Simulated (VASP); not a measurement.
Input of a VASP 6.6.1 run:

Contents of POSCAR:

```
In2Se3
1.0
    4.0548727724      0.0000000000      0.0000000000
   -2.0274363862      3.5116228300      0.0000000000
    0.0000000000      0.0000000000     37.2999999992
Se In
3 2
Direct
    0.3333333333      0.6666666667      0.1861702499
    0.6666666667      0.3333333333      0.2865099069
    0.3333333333      0.6666666667      0.3665911523
    0.6666666667      0.3333333333      0.2191363501
    0.0000000000      0.0000000000      0.3316727697
```

The input INCAR.step1:

```
PREC = Accurate
ENCUT = 440
ISMEAR = 0
SIGMA = 0.03
LREAL = F
LASPH = T
NELM = 120
LDIPOL = T
IDIPOL = 3
DIPOL = 0.5 0.5 0.278
NBANDS = 30
GGA = PE
ALGO = Normal
EDIFF = 1E-5
LWAVE = T
LCHARG = F
GGA_COMPAT = F
NELMDL = -8
```

File INCAR.step2:

```
PREC = Accurate
ENCUT = 440
EDIFF = 1E-6
ISMEAR = 0
SIGMA = 0.03
LREAL = F
LASPH = T
NELM = 120
ALGO = Normal
ISIF = 2
LWAVE = F
LCHARG = F
LDIPOL = T
IDIPOL = 3
DIPOL = 0.5 0.5 0.278
METAGGA = R2SCAN
LMIXTAU = T
NBANDS = 30
ISTART = 1
GGA_COMPAT = F
```

The input KPOINTS:

```
Automatic mesh
0
Gamma
  12 12 1
```

Potentials or basis: VASP PAW PBE potentials, release 64 (Se, In_d).

Command:

```bash
$ cat potpaw_PBE.64/Se/POTCAR potpaw_PBE.64/In_d/POTCAR > POTCAR
$ cp INCAR.step1 INCAR
$ mpirun -np 1 vasp_std > vasp.out
$ cp INCAR.step2 INCAR
$ mpirun -np 1 vasp_std > vasp.out
```

Problem. Estimate the largest force.

Solution. 0.013 eV/Å.

Problem. What does it give for the band gap on the k mesh?

Solution. 1.20 eV (least direct gap 1.29 eV).

Forces on the atoms (eV/Å):
```
Se   0.000  0.000 -0.013
Se   0.000  0.000 -0.004
Se   0.000  0.000  0.006
In   0.000  0.000  0.003
In   0.000  0.000  0.007
```

Caveat: the PAW data sets were made with another functional, which shifts forces and pressure a little; spin-orbit coupling is left out, which moves the levels of the heavy elements.

Timing: the r2SCAN single point behind this (5 atoms in its input) took 37 min on one MPI rank of virtual AMD Turin. The host was shared with other jobs.
